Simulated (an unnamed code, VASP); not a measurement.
**One calculation of C, two programs**

```
C
1.0
     0.00000    1.76232    1.76232
     1.76232    0.00000    1.76232
     1.76232    1.76232    0.00000
C
2
Direct
  0.00000 0.00000 0.00000
  0.25000 0.25000 0.25000
```

Change from the starting cell: hydrostatic strain -1.0%.

Alike in both runs: task single point; functional HSE06; k mesh 8 × 8 × 8; no spin polarisation.

|  | VASP | unnamed code |
| --- | --- | --- |
| version | VASP 6.6.1 | unnamed code |
| potentials or method | VASP PAW PBE potentials, release 64 (C_h) | plane waves, PAW |
| plane-wave cutoff (eV) | 1000 | 420 |
| occupations | gaussian, width 0.01 eV | fixed |
| valence electrons in the cell | 8 | 8 |

|  | VASP | unnamed code | unnamed code less VASP |
| --- | --- | --- | --- |
| gap on the k mesh at the Fermi level (eV) | 5.37 | 5.37 | +0.002 |

The unnamed code's warnings: stress exchange threshold loose, stress scf threshold loose.

Time and hardware:

|  | VASP | unnamed code |
| --- | --- | --- |
| wall time | not given | 15 s |
| run on | 1 core | 2 threads |
| processor | Intel Xeon Platinum 8375C (Ice Lake) | AMD EPYC 7R13 (Zen 3) |
| GPUs | none | 1 NVIDIA H100 GPU |
| launch command | `mpirun -np 1 vasp_std > vasp.out` | not recorded |

Each time is that of a single run on a host shared with other jobs, which can slow it. A time includes anything else that the run computed. The unnamed code was a development build. These times show the scale of the cost.
